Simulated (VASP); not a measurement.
# Hf3Si4O16 (a cell with a defect) in VASP: single point with PBE

Aim: the single point of Hf3Si4O16 (a cell with a defect) with PBE.

All numbers are computed with VASP 6.6.1; they aren't measurements. Logs are shortened: lines on timing, memory, paths and dates and some standing lists are left out, and cuts for length are marked.

### Step 1. The cell of the first run

The cell holds a defect, 23 atoms: a = 6.647 Å, b = 6.647 Å, c = 6.015 Å, α = 90.00°, β = 90.00°, γ = 90.00°.

### Step 2. Single point, PBE

File INCAR:

```
SYSTEM = Hf3Si4O16
ALGO = Normal
EDIFF = 1E-6
ENCUT = 520
GGA = PE
GGA_COMPAT = .FALSE.
ISIF = 2
ISMEAR = -1
LASPH = .TRUE.
LCHARG = .FALSE.
LREAL = .FALSE.
LWAVE = .FALSE.
NBANDS = 88
NELECT = 146.0
NELM = 120
PREC = Accurate
SIGMA = 0.01
```

File KPOINTS:

```
Automatic mesh
0
Gamma
  1 1 1
  0.25 0.25 0.25
```

File POSCAR:

```
Hf3Si4O16
1.0
    6.6465279200      0.0000000000      0.0000000000
    0.0000000000      6.6465279200      0.0000000000
    0.0000000000      0.0000000000      6.0147349600
Hf Si O
3 4 16
Direct
   -0.0000324796     -0.0002931221      0.0179476603
   -0.4996761484      0.5001596571      0.4860222625
    0.5008912559     -0.0007809482      0.7519857866
    0.0000377346      0.5000199140      0.7519976658
    0.5000602746      0.0000210338      0.2519820840
    0.0004334702      0.0002711498      0.4955335445
    0.4998271470      0.4997312405      0.0084495157
    0.0003960283      0.8184449420      0.3191624741
    0.5007016280      0.3077784016      0.8311525425
    0.2085070006      0.5002667823      0.6068552068
    0.6811093073      0.0002419741      0.0718975499
    0.3193449930      0.0003769815      0.0713856281
    0.7920546272      0.5004415401      0.6058553049
    0.0005860437      0.1820700936      0.3193310054
    0.5006466631      0.6924116276      0.8320230530
    0.3180006428      0.4996306474      0.1846747536
    0.8077437562     -0.0004818107      0.6719715219
   -0.0003458573      0.7080509393      0.8982293832
    0.4996766710      0.1807301244      0.4326058029
   -0.0000459225      0.2915613265      0.8971445450
    0.4999452943      0.8189718993      0.4320671848
    0.1924319802     -0.0006713503      0.6728219292
    0.6816208306      0.4997173864      0.1848616363
```

Potentials or basis: VASP PAW PBE potentials, release 64 (Hf_pv, Si, O).

Started as:

```bash
$ cat potpaw_PBE.64/Hf_pv/POTCAR potpaw_PBE.64/Si/POTCAR potpaw_PBE.64/O/POTCAR > POTCAR
$ mpirun -np 1 vasp_std > vasp.out
```

OUTCAR:

```text
SYSTEM = Hf3Si4O16
   EDIFF = 1E-6
   ENCUT = 520
   GGA = PE
   ISIF = 2
   ISMEAR = -1
   LASPH = .TRUE.
   LREAL = .FALSE.
   NELECT = 146.0
   NELM = 120
   PREC = Accurate

 ion  position               nearest neighbor table
   1  1.000  1.000  0.018-  18 2.07  20 2.07  11 2.14  12 2.15   8 2.18  14 2.18  22 2.44  17 2.44
                             6 2.87   6 3.14   3 3.68   3 3.69
   2  0.500  0.500  0.486-  13 2.07  10 2.07  21 2.14  19 2.15  23 2.18  16 2.18   9 2.44  15 2.44
                             7 2.87   7 3.14   3 3.68   3 3.69
   3  0.501  0.999  0.752-  15 2.10  17 2.10  22 2.10   9 2.11  11 2.27  21 2.27  19 2.27  12 2.27
                             5 3.01   5 3.01   2 3.68   1 3.68   1 3.69   2 3.69
   4  0.000  0.500  0.752-  20 1.64  10 1.64  13 1.64  18 1.64
   5  0.500  0.000  0.252-  11 1.62  21 1.62  12 1.62  19 1.62   3 3.01   3 3.01
   6  0.000  0.000  0.496-  14 1.61   8 1.61  22 1.66  17 1.66   1 2.87   1 3.14
   7  0.500  0.500  0.008-  16 1.61  23 1.61   9 1.66  15 1.66   2 2.87   2 3.14
   8  0.000  0.818  0.319-   6 1.61   1 2.18
   9  0.501  0.308  0.831-   7 1.66   3 2.11   2 2.44
  10  0.209  0.500  0.607-   4 1.64   2 2.07
  11  0.681  0.000  0.072-   5 1.62   1 2.14   3 2.27
  12  0.319  0.000  0.071-   5 1.62   1 2.15   3 2.27
  13  0.792  0.500  0.606-   4 1.64   2 2.07
  14  0.001  0.182  0.319-   6 1.61   1 2.18
  15  0.501  0.692  0.832-   7 1.66   3 2.10   2 2.44
  16  0.318  0.500  0.185-   7 1.61   2 2.18
  17  0.808  1.000  0.672-   6 1.66   3 2.10   1 2.44
  18  1.000  0.708  0.898-   4 1.64   1 2.07
  19  0.500  0.181  0.433-   5 1.62   2 2.15   3 2.27
  20  1.000  0.292  0.897-   4 1.64   1 2.07
  21  0.500  0.819  0.432-   5 1.62   2 2.14   3 2.27
  22  0.192  0.999  0.673-   6 1.66   3 2.10   1 2.44
  23  0.682  0.500  0.185-   7 1.61   2 2.18

  LATTYP: Found a simple tetragonal cell.
 ALAT       =     6.6465279200
 C/A-ratio  =     0.9049439094

  Lattice vectors:

 A1 = (   6.6465279200,   0.0000000000,   0.0000000000)
 A2 = (   0.0000000000,   6.6465279200,   0.0000000000)
 A3 = (   0.0000000000,   0.0000000000,   6.0147349600)

Analysis of symmetry for initial positions (statically):
=====================================================================
 Subroutine PRICEL returns:
 Original cell was already a primitive cell.

 Routine SETGRP: Setting up the symmetry group for a
 simple tetragonal supercell.

 Subroutine GETGRP returns: Found  1 space group operations
 (whereof  1 operations were pure point group operations)
 out of a pool of 16 trial point group operations.

The static configuration has the point symmetry C_1 .

Analysis of symmetry for dynamics (positions and initial velocities):
=====================================================================
 Subroutine PRICEL returns:
 Original cell was already a primitive cell.

 Routine SETGRP: Setting up the symmetry group for a
 simple tetragonal supercell.

 Subroutine GETGRP returns: Found  1 space group operations
 (whereof  1 operations were pure point group operations)
 out of a pool of 16 trial point group operations.

The dynamic configuration has the point symmetry C_1 .

 Subroutine INISYM returns: Found  1 space group operations
 (whereof  1 operations are pure point group operations),
 and found     1 'primitive' translations

----------------------------------------------------------------------------------------

                                     Primitive cell

  volume of cell :     265.7089

  direct lattice vectors                    reciprocal lattice vectors
     6.646527920  0.000000000  0.000000000     0.150454495  0.000000000  0.000000000
     0.000000000  6.646527920  0.000000000     0.000000000  0.150454495  0.000000000
     0.000000000  0.000000000  6.014734960     0.000000000  0.000000000  0.166258365

  length of vectors
     6.646527920  6.646527920  6.014734960     0.150454495  0.150454495  0.166258365

  position of ions in fractional coordinates (direct lattice)
     0.999967520  0.999706878  0.017947660
     0.500323852  0.500159657  0.486022263
     0.500891256  0.999219052  0.751985787
     0.000037735  0.500019914  0.751997666
     0.500060275  0.000021034  0.251982084
     0.000433470  0.000271150  0.495533544
[... 15 lines left out ...]
     0.192431980  0.999328650  0.672821929
     0.681620831  0.499717386  0.184861636

  ion indices of the primitive-cell ions
   primitive index   ion index
                 1           1
                 2           2
                 3           3
                 4           4
                 5           5
                 6           6
[... 15 lines left out ...]
                22          22
                23          23

----------------------------------------------------------------------------------------

 KPOINTS: Automatic mesh

Automatic generation of k-mesh.
 Grid dimensions read from file:
 generate k-points for:    1    1    1

 Generating k-lattice:

  Cartesian coordinates                     Fractional coordinates (reciprocal lattice)
     0.150454495  0.000000000  0.000000000     1.000000000  0.000000000  0.000000000
     0.000000000  0.150454495  0.000000000     0.000000000  1.000000000  0.000000000
     0.000000000  0.000000000  0.166258365     0.000000000  0.000000000  1.000000000

  Length of vectors
     0.150454495  0.150454495  0.166258365

  Shift w.r.t. Gamma in fractional coordinates (k-lattice)
     0.250000000  0.250000000  0.250000000

 Subroutine IBZKPT returns following result:
 ===========================================

 Found      4 irreducible k-points:

 Following reciprocal coordinates:
            Coordinates               Weight
  0.250000  0.250000  0.250000      2.000000
 -0.250000  0.250000  0.250000      2.000000
 -0.250000 -0.250000  0.250000      2.000000
  0.250000 -0.250000  0.250000      2.000000
   k-points           NKPTS =      4   k-points in BZ     NKDIM =      4   number of bands    NBANDS=     88
   number of dos      NEDOS =    301   number of ions     NIONS =     23
   total plane-waves  NPLWV = 120000
   dimension x,y,z NGX =    50 NGY =   50 NGZ =   48
   dimension x,y,z NGXF=   100 NGYF=  100 NGZF=   96
   ions per type =               3   4  16
   NGX,Y,Z   is equivalent  to a cutoff of  12.51, 12.51, 13.27 a.u.
   NGXF,Y,Z  is equivalent  to a cutoff of  25.01, 25.01, 26.53 a.u.
 SYSTEM =  Hf3Si4O16
   PREC   = accura    normal or accurate (medium, high low for compatibility)
   ISTART =      0    job   : 0-new  1-cont  2-samecut
   ICHARG =      2    charge: 1-file 2-atom 10-const
   ISPIN  =      1    spin polarized calculation?
   LNONCOLLINEAR =      F non collinear calculations
   LSORBIT =      F    spin-orbit coupling
   LASPH  =      T    aspherical Exc in radial PAW
   ENCUT  =  520.0 eV  38.22 Ry    6.18 a.u.  12.36 12.36 11.18*2*pi/ulx,y,z
   NELM   =    120;   NELMIN=  2; NELMDL= -5     # of ELM steps
   EDIFF  = 0.1E-05   stopping-criterion for ELM
   LREAL  =      F    real-space projection
   EDIFFG = 0.1E-04   stopping-criterion for IOM
   NSW    =      0    number of steps for IOM
   IBRION =     -1    ionic relax: 0-MD 1-quasi-New 2-CG
   NFREE  =      0    steps in history (QN), initial steepest desc. (CG)
   ISIF   =      2    stress and relaxation
   ISYM   =      2    0-nonsym 1-usesym 2-fastsym
   POTIM  = 0.5000    time-step for ionic-motion
   TEBEG  =    0.0;   TEEND  =   0.0 temperature during run
   PSTRESS=    0.0 pullay stress
   NELECT =     146.0000    total number of electrons
   NUPDOWN=      -1.0000    fix difference up-down
   EMIN   =  10.00;   EMAX   =-10.00  energy-range for DOS
   EFERMI =   0.00;   METHOD = LEGACY
   ISMEAR =    -1;   SIGMA  =   0.01  broadening in eV -4-tet -1-fermi 0-gaus
   EFERMI_NEDOS =   21; number of points for ismear=-14 and -15
   IALGO  =     38    algorithm
   IMIX   =      4    mixing-type and parameters
     AMIX     =   0.40;   BMIX     =  1.00
     AMIX_MAG =   1.60;   BMIX_MAG =  1.00
  volume/ion in A,a.u.               =      11.55        77.96
  Fermi-wavevector in a.u.,A,eV,Ry     =   1.340881  2.533899 24.462774  1.797963
  Thomas-Fermi vector in A             =   2.469159
   LORBIT       =      0    0 simple, 1 ext, 2 COOP (PROOUT), +10 PAW based schemes
   GGA     = PE    functional components
   LHFCALC =     F    Hartree Fock is set to
   AEXX    =    0.0000 exact exchange contribution
   IVDW    =     0    specifies the selected vdW correction
   LEPSILON=     F    determine dielectric tensor
   LRPA    =     F    only Hartree local field effects (RPA)
 non-spin polarized calculation
  energy-cutoff  :      520.00
  volume of cell :      265.71
 maximum number of plane-waves:      7149
 NGX is ok and might be reduce to    50
   NGX = 25   NGY = 25   NGZ = 23

 number of electron     145.9999940 magnetization

 Free energy of the ion-electron system (eV)
  ---------------------------------------------------
  ext. energy  EPLUGINS =         0.00000000
  ---------------------------------------------------
  free energy    TOTEN  =      -179.42923602 eV

  energy without entropy =     -179.42923602  energy(sigma->0) =     -179.42923602

 E-fermi :   3.2186     XC(G=0): -10.6668

 val. band max:        2.8904650554   @ k =  -0.2500   0.2500   0.2500
 cond. band min:       7.2076843495   @ k =  -0.2500  -0.2500   0.2500
 fundamental gap:      4.3172192941
 Fermi energy:         3.2186351772

 k-point     1 :       0.2500    0.2500    0.2500
  band No.  band energies     occupation
      1     -28.1014      2.00000
      2     -28.0188      2.00000
      3     -28.0185      2.00000
      4     -27.3718      2.00000
      5     -27.3674      2.00000
      6     -27.2021      2.00000
[... 77 lines left out ...]
     84       9.4364      0.00000
     85       9.8215      0.00000

 k-point     2 :      -0.2500    0.2500    0.2500
  band No.  band energies     occupation
      1     -28.1014      2.00000
      2     -28.0187      2.00000
      3     -28.0186      2.00000
      4     -27.3718      2.00000
      5     -27.3674      2.00000
      6     -27.2021      2.00000
[... 77 lines left out ...]
     84       9.4341      0.00000
     85       9.8158      0.00000

 k-point     3 :      -0.2500   -0.2500    0.2500
  band No.  band energies     occupation
      1     -28.1014      2.00000
      2     -28.0188      2.00000
      3     -28.0185      2.00000
      4     -27.3718      2.00000
      5     -27.3674      2.00000
      6     -27.2021      2.00000
[... 77 lines left out ...]
     84       9.4320      0.00000
     85       9.8097      0.00000

 k-point     4 :       0.2500   -0.2500    0.2500
  band No.  band energies     occupation
      1     -28.1014      2.00000
      2     -28.0187      2.00000
      3     -28.0186      2.00000
      4     -27.3718      2.00000
      5     -27.3674      2.00000
      6     -27.2021      2.00000
[... 77 lines left out ...]
     84       9.4337      0.00000
     85       9.8156      0.00000
 [bands above 85 left out]

------------------------ aborting loop because EDIFF is reached ----------------------------------------

  FORCE on cell =-STRESS in cart. coord.  units (eV):
  Direction    XX          YY          ZZ          XY          YZ          ZX
  --------------------------------------------------------------------------------------
  -------------------------------------------------------------------------------------
  Total       36.0855103     36.0835957     33.0150936      0.0042397     -0.0121750     -0.0071305
  in kB      217.5891684    217.5776236    199.0751050      0.0255645     -0.0734131     -0.0429957
  external PRESSURE =     211.4139657 kB  Pullay stress =       0.0000000 kB

 VOLUME and BASIS-vectors are now :
 -----------------------------------------------------------------------------
  energy-cutoff  :      520.00
  volume of cell :      265.71
      direct lattice vectors                 reciprocal lattice vectors
     6.646527920  0.000000000  0.000000000     0.150454495  0.000000000  0.000000000
     0.000000000  6.646527920  0.000000000     0.000000000  0.150454495  0.000000000
     0.000000000  0.000000000  6.014734960     0.000000000  0.000000000  0.166258365

 POSITION                                       TOTAL-FORCE (eV/Angst)
 -----------------------------------------------------------------------------------
      6.64631      6.64458      0.10795         0.050672      0.019416      0.048523
      3.32542      3.32433      2.92330        -0.016747     -0.053267     -0.045427
      3.32919      6.64134      4.52300        -0.086357      0.090664      0.000883
      0.00025      3.32340      4.52307         0.001918      0.008993      0.005360
      3.32366      0.00014      1.51561        -0.033256      0.035801      0.001566
      0.00288      0.00180      2.98050         0.024401     -0.025730      0.093769
[... 15 lines left out ...]
      1.27900      6.64207      4.04685         0.131784      0.011819      0.073147
      4.53041      3.32139      1.11189         0.013895      0.002822      0.148271
 -----------------------------------------------------------------------------------
    total drift:                                0.000806     -0.000056     -0.001053

  FREE ENERGIE OF THE ION-ELECTRON SYSTEM (eV)
  ---------------------------------------------------
  free  energy   TOTEN  =      -179.4292360233 eV

  energy  without entropy=     -179.4292360233  energy(sigma->0) =     -179.42923602
```

Wall time 3.4 min (1 thread of Intel Xeon 8481C, shared host); peak memory 0.36 GiB.

Results:

```yaml
Free_energy: -179.4292 eV
Largest_force: 0.218 eV/Å
```

Forces on the atoms (eV/Å):
```
Hf   0.051  0.019  0.049
Hf  -0.017 -0.053 -0.045
Hf  -0.086  0.091  0.001
Si   0.002  0.009  0.005
Si  -0.033  0.036  0.002
Si   0.024 -0.026  0.094
Si   0.021 -0.025 -0.088
O   -0.004 -0.012 -0.149
O   -0.011 -0.141 -0.076
O    0.204  0.011 -0.077
O    0.133 -0.009 -0.140
O   -0.111 -0.018 -0.116
O   -0.185 -0.002 -0.059
O   -0.009  0.014 -0.146
O   -0.013  0.117 -0.093
O   -0.009  0.008  0.143
O   -0.115  0.011  0.092
O    0.001  0.174  0.051
O    0.018  0.114  0.114
O   -0.013 -0.203  0.076
O    0.008 -0.131  0.141
O    0.132  0.012  0.073
O    0.014  0.003  0.148
```

Levels at points of the mesh, in eV from the Fermi level:
```csv
k point,band 70,band 71,band 72,band 73,band 74,band 75,band 76,band 77
"(0.25, 0.25, 0.25)",-0.60,-0.49,-0.40,-0.33,3.99,4.46,4.56,4.69
```

Caveat: the cell carries a net charge on a neutralising background, which shifts energy and pressure; the cell is charged against a uniform background, so pressure and absolute levels hang on convention; spin-orbit coupling is left out, which moves the levels of the heavy elements.
